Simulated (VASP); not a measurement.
## Ti: single point with PBE

The system is Ti.

```
CELL_PARAMETERS angstrom
4.51846 0.00000 0.00000
-2.25923 3.91310 0.00000
0.00000 0.00000 2.79221
ATOMIC_POSITIONS crystal
Ti 0.00000 0.00000 0.00000
Ti 0.33333 0.66667 0.50000
Ti 0.66667 0.33333 0.50000
```

This isn't the form of Ti at room conditions, which is hcp.

| Property | Result |
| --- | --- |
| Program | VASP 6.6.1 |
| Task | single point |
| Functional | PBE |
| Potentials or basis | VASP PAW PBE potentials, release 64 (Ti_sv) |
| Cutoff | 520 eV |
| k mesh | 9 × 9 × 13 |
| Occupations | fermi-dirac, width 0.05 eV |
| Spin | collinear spin |
| Starting moments | [1.0, 1.0, 1.0] μB |
| Dipole correction | no |
| Further INCAR settings | ALGO = Normal; EDIFF = 1e-07; NBANDS = 29 |

The pressure is 4.7 GPa. The band gap on the k mesh is zero (filled and empty bands overlap) and the net moment is 0.00 μB per cell. The valence electrons inside the program's atomic spheres are Ti 10.23, 10.36 (each value once).

Stress tensor (GPa, compression positive):
```
4.50 0.00 0.00
0.00 4.50 0.00
0.00 0.00 4.98
```

Levels at points of the mesh, in eV from the Fermi level:
Spin up:
```
           k point  band 16  band 17  band 18  band 19  band 20  band 21
(0.00, 0.00, 0.00)    -0.71    -0.62    -0.62    -0.02     0.71     1.35
```
Spin down:
| k point | band 14 | band 15 | band 16 | band 17 | band 18 | band 19 | band 20 | band 21 | band 22 | band 23 |
| --- | --- | --- | --- | --- | --- | --- | --- | --- | --- | --- |
| (0.00, 0.00, 0.00) | -2.04 | -0.71 | -0.71 | -0.62 | -0.62 | -0.02 | 0.71 | 1.35 | 1.35 | 1.90 |

It took 2.1 min on 1 thread of Intel(R) Xeon(R) 6975P-C (Granite Rapids), with other jobs on the host, peak memory 0.3 GiB.

Caveat: the cell stands under pressure.
